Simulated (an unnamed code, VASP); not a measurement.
**Two plane-wave programs on Ge**

```
Ge
1.0
     0.00000    2.75805    2.82877
     2.75805    0.00000    2.82877
     2.75805    2.75805    0.00000
Ge
2
Direct
  0.50000 0.50000 0.50000
  0.75000 0.75000 0.75000
```

Change from the starting cell: strain -0.025 along x and y, +0.000 along z, atoms carried along.

Alike in both runs: task single point; functional r2SCAN; k mesh 10 × 10 × 10; occupations gaussian, width 0.05 eV; no spin polarisation.

|  | VASP | unnamed code |
| --- | --- | --- |
| version | VASP 6.6.1 | unnamed code |
| potentials or method | VASP PAW PBE potentials, release 64 (Ge_d) | scalar-relativistic, plane waves, PAW |
| plane-wave cutoff (eV) | 520 | 500 |
| valence electrons in the cell | 28 | 28 |

|  | VASP | unnamed code | unnamed code less VASP |
| --- | --- | --- | --- |
| gap on the k mesh at the Fermi level (eV) | 0.53 | 0.55 | +0.022 |
| least direct gap on the mesh (eV) | 0.82 | 0.87 | +0.046 |
| pressure (GPa) | 5.0 | 4.9 | -0.08 |
| traceless stress, the component that is largest in VASP (GPa) | -1.53 | -1.52 | +0.005 |

VASP's potentials were made for PBE, not for r2SCAN.

Time and hardware:

- unnamed code: 4.4 s of wall time on 1 thread of an Intel Xeon 6975P-C (Granite Rapids), started by `dft run input.yaml --threads 1 --pin off --max-ram 2560MiB --backend cpu --events-out ev --progress --plain --runs-dir out`.

Each time is that of a single run on a host shared with other jobs, which can slow it. A run may also have computed things that aren't shown. The unnamed code was a development build.
